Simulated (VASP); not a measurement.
# C (P6_3/mmc) in VASP: notebook, part 2 of 2

VASP 6.6.1. Earlier steps stand in the parts before.

### Step 3. Relaxation of cell and atoms, PBEsol

This run uses another cell than the first one, of 5.75 Å³/atom.

INCAR

```
SYSTEM = C
PREC = Accurate
ENCUT = 600
EDIFF = 1E-7
ISMEAR = 0
SIGMA = 0.1
LREAL = .FALSE.
LASPH = .TRUE.
NELM = 120
ALGO = Normal
ISIF = 3
LWAVE = .FALSE.
LCHARG = .FALSE.
GGA = PS
IBRION = 2
NSW = 100
EDIFFG = -0.05
GGA_COMPAT = .FALSE.
NELMIN = 4
```

KPOINTS

```
regular mesh
0
G
  9 9 6
  0 0 0
```

POSCAR

```
C
1.0
    2.5200000000      0.0000000000      0.0000000000
   -1.2600000000      2.1823840175      0.0000000000
    0.0000000000      0.0000000000      4.1800000000
C
4
Direct
    0.3333333333      0.6666666667      0.0000000000
    0.6666666667      0.3333333333      0.5000000000
    0.3333333333      0.6666666667      0.3740000000
    0.6666666667      0.3333333333      0.8740000000
```

Potentials or basis: VASP PAW PBE potentials, release 64 (C).

Launch:

```console
$ cat potpaw_PBE.64/C/POTCAR > POTCAR
$ mpirun -np 1 vasp_std > vasp.out
```

OUTCAR:

```text
SYSTEM = C
   PREC = Accurate
   ENCUT = 600
   EDIFF = 1E-7
   ISMEAR = 0
   LREAL = .FALSE.
   LASPH = .TRUE.
   NELM = 120
   ISIF = 3
   GGA = PS
   IBRION = 2
   NSW = 100
   EDIFFG = -0.05
   NELMIN = 4

 ion  position               nearest neighbor table
   1  0.333  0.667  0.000-   4 1.55   4 1.55   4 1.55   3 1.56
   2  0.667  0.333  0.500-   3 1.55   3 1.55   3 1.55   4 1.56
   3  0.333  0.667  0.374-   2 1.55   2 1.55   2 1.55   1 1.56
   4  0.667  0.333  0.874-   1 1.55   1 1.55   1 1.55   2 1.56

  LATTYP: Found a hexagonal cell.
 ALAT       =     2.5200000000
 C/A-ratio  =     1.6587301587

  Lattice vectors:

 A1 = (   2.5200000000,   0.0000000000,   0.0000000000)
 A2 = (  -1.2600000000,   2.1823840175,   0.0000000000)
 A3 = (   0.0000000000,   0.0000000000,   4.1800000000)

Analysis of symmetry for initial positions (statically):
=====================================================================
 Subroutine PRICEL returns:
 Original cell was already a primitive cell.

 Routine SETGRP: Setting up the symmetry group for a
 hexagonal supercell.

 Subroutine GETGRP returns: Found 24 space group operations
 (whereof  6 operations were pure point group operations)
 out of a pool of 24 trial point group operations.
[... 360 lines left out ...]

 number of electron      16.0000002 magnetization

 Free energy of the ion-electron system (eV)
  ---------------------------------------------------
  ext. energy  EPLUGINS =         0.00000000
  ---------------------------------------------------
  free energy    TOTEN  =       -38.41496425 eV

  energy without entropy =      -38.41496425  energy(sigma->0) =      -38.41496425

 E-fermi :  10.6145     XC(G=0): -13.4650

 val. band max:       10.1212996879   @ k =   0.0000   0.0000   0.0000
 cond. band min:      13.1658741255   @ k =   0.3333   0.3333   0.0000
 fundamental gap:      3.0445744376
 Fermi energy:        10.6144839833

 k-point     1 :       0.0000    0.0000    0.0000
  band No.  band energies     occupation
      1     -11.8274      2.00000
      2      -6.1590      2.00000
      3      -3.7645      2.00000
      4       6.9973      2.00000
      5       6.9973      2.00000
      6       9.6139      2.00000
      7      10.1213      2.00000
      8      10.1213      2.00000
      9      15.0392      0.00000
     10      15.0392      0.00000
     11      15.4259      0.00000
     12      18.3306      0.00000
[... 331 lines left out ...]
 k-point    24 :       0.3333    0.3333    0.1667
  band No.  band energies     occupation
      1      -4.4287      2.00000
      2      -4.4287      2.00000
      3      -1.0208      2.00000
      4      -0.4640      2.00000
      5      -0.4640      2.00000
      6       2.5136      2.00000
      7       3.7450      2.00000
      8       3.7450      2.00000
      9      14.0120      0.00000
     10      20.4421      0.00000
     11      20.4421      0.00000
     12      22.6794      0.00000

 [... further k-points ...]

------------------------ aborting loop because EDIFF is reached ----------------------------------------

  FORCE on cell =-STRESS in cart. coord.  units (eV):
  Direction    XX          YY          ZZ          XY          YZ          ZX
  --------------------------------------------------------------------------------------
  -------------------------------------------------------------------------------------
  Total        0.0172859      0.0172859      0.0264347      0.0000000     -0.0000000     -0.0000000
  in kB        1.2302770      1.2302770      1.8814095      0.0000000     -0.0000000     -0.0000000
  external PRESSURE =       1.4473212 kB  Pullay stress =       0.0000000 kB
[... 19 lines left out ...]
  FREE ENERGIE OF THE ION-ELECTRON SYSTEM (eV)
  ---------------------------------------------------
  free  energy   TOTEN  =       -38.4149642488 eV

  energy  without entropy=      -38.4149642488  energy(sigma->0) =      -38.41496425

 reached required accuracy - stopping structural energy minimisation
```

CONTCAR:

```text
C
   1.00000000000000
     2.4993630237634243    0.0000000000000000    0.0000000000000000
    -1.2496815118817122    2.1645118718227327   -0.0000000000000000
    -0.0000000000000000   -0.0000000000000000    4.1611325115057616
  C
     4
Direct
     0.3333333332999970    0.6666666667000030    0.9998063240258314
     0.6666666667000030    0.3333333332999970    0.4998063240258314
     0.3333333332999970    0.6666666667000030    0.3741936759741710
     0.6666666667000030    0.3333333332999970    0.8741936759741709

  0.00000000E+00  0.00000000E+00  0.00000000E+00
  0.00000000E+00  0.00000000E+00  0.00000000E+00
  0.00000000E+00  0.00000000E+00  0.00000000E+00
  0.00000000E+00  0.00000000E+00  0.00000000E+00
```

Wall time 38 s (1 thread of Intel Xeon 8481C, shared host); peak memory 0.14 GiB.

Results:

```yaml
Free_energy: -38.4150 eV
Relaxed_volume: 5.63 Å³/atom
Relaxed_cell: a = 2.499 Å, b = 2.499 Å, c = 4.161 Å, α = 90.00°, β = 90.00°, γ = 120.00°
Space_group_after_relaxing_to_0.1_Å: P6_3/mmc (No. 194)
Energy_gained_by_relaxing: 3.6 meV/atom
Ionic_steps: 6
Pressure_after_relaxing: 0.1 GPa
Band_gap_on_the_k_mesh: 3.04 eV (least direct gap 4.92 eV)
```

The path:
```
step  energy change (eV)  largest force (eV/Å)  pressure (GPa)  volume (Å³)
   1              0.0000                0.0837           -8.95        22.99
   2              0.0109                0.2870           12.53        21.94
   3             -0.0142                0.0663           -0.18        22.53
   4             -0.0142                0.0695            0.00        22.52
   5             -0.0138                0.1378            0.45        22.49
   6             -0.0143                0.0018            0.14        22.51
```

Final structure:
```xyz
4
Lattice="2.4994 0.0000 0.0000 -1.2497 2.1645 0.0000 0.0000 0.0000 4.1611" Properties=species:S:1:pos:R:3 pbc="T T T"
C     0.0000    1.4430    4.1603
C     1.2497    0.7215    2.0798
C     0.0000    1.4430    1.5571
C     1.2497    0.7215    3.6376
```

Levels at points of the mesh, in eV from the valence-band top:
```csv
k point,band 6,band 7,band 8,band 9,band 10,band 11
"(0.00, 0.00, 0.00)",-0.51,0.00,0.00,4.92,4.92,5.30
"(0.00, 0.00, 0.50)",-1.88,-1.88,-1.88,7.22,7.22,7.22
```

Caveat: the PAW data sets were made with another functional, which shifts forces and pressure a little.

### Step 4. Single point, PBEsol

INCAR

```
  PREC = Accurate
  ENCUT = 600
  EDIFF = 1E-6
  ISMEAR = 0
  SIGMA = 0.01
  LREAL = False
  LASPH = True
  NELM = 120
  ALGO = Normal
  ISIF = 2
  LWAVE = False
  LCHARG = True
  GGA = PS
  LELF = True
  LVHAR = True
  NBANDS = 16
  GGA_COMPAT = False
```

KPOINTS

```
Automatic mesh
0
Gamma
  15 15 8
```

POSCAR

```
C
1.0
    2.4987089851      0.0000000000      0.0000000000
   -1.2493544925      2.1639454577      0.0000000000
    0.0000000000      0.0000000000      4.1606059629
C
4
Direct
    0.3333333333      0.6666666667     -0.0001991915
    0.6666666667      0.3333333333      0.4998008085
    0.3333333333      0.6666666667      0.3741991915
    0.6666666667      0.3333333333      0.8741991915
```

Launch:

```console
$ cat potpaw_PBE.64/C/POTCAR > POTCAR
$ mpirun -np 1 vasp_std > vasp.out
```

Run time: 32 s. Hardware: 1 thread of Intel Xeon 8481C, shared host; peak memory 0.16 GiB.

The run converged. Its results:

```yaml
Free_energy: -38.4131 eV
Pressure: 0.5 GPa
Largest_force: 0.005 eV/Å
Band_gap_on_the_k_mesh: 3.04 eV (least direct gap 4.92 eV)
```

Forces in eV/Å, atoms in the order of the input:
```
C    0.000  0.000  0.005
C    0.000  0.000  0.005
C    0.000  0.000 -0.005
C    0.000  0.000 -0.005
```

Stress tensor (GPa, compression positive):
```
0.53 0.00 0.00
0.00 0.53 0.00
0.00 0.00 0.43
```

Levels at points of the mesh, in eV from the valence-band top:
| k point | band 5 | band 6 | band 7 | band 8 | band 9 | band 10 | band 11 | band 12 |
| --- | --- | --- | --- | --- | --- | --- | --- | --- |
| (0.00, 0.00, 0.00) | -3.12 | -0.51 | 0.00 | 0.00 | 4.92 | 4.92 | 5.30 | 8.22 |
| (0.00, 0.00, 0.50) | -1.88 | -1.88 | -1.88 | -1.88 | 7.22 | 7.22 | 7.22 | 7.22 |

Caveat: the PAW data sets were made with another functional, which shifts forces and pressure a little.

### Step 5. Overview

| task | cell | k mesh | smearing | gap on the mesh (eV) | pressure (GPa) | largest force (eV/Å) |
| --- | --- | --- | --- | --- | --- | --- |
| single point | a = 2.499, b = 2.499, c = 4.161 Å, angles 90.0, 90.0, 120.0°, 4 atoms, atomic positions A | 9 × 9 × 6 | gaussian 0.1 eV | 3.03 | 0.5 | 0.01 |
| relaxation of cell and atoms | relaxed from a = 2.520, b = 2.520, c = 4.180 Å, angles 90.0, 90.0, 120.0°, 4 atoms, atomic positions B | 9 × 9 × 6 | gaussian 0.1 eV | 3.04 | 0.1 | - |
| single point | a = 2.499, b = 2.499, c = 4.161 Å, angles 90.0, 90.0, 120.0°, 4 atoms, atomic positions A | 15 × 15 × 8 | gaussian 0.01 eV | 3.04 | 0.5 | 0.01 |

Alike in all rows: level PBEsol; potentials or basis VASP PAW PBE potentials, release 64 (C); no spin polarisation; cutoff (eV) 600.

Caveats: the PAW data sets were made with another functional, which shifts forces and pressure a little.

Absolute energies hang on the potentials; compare differences alone.
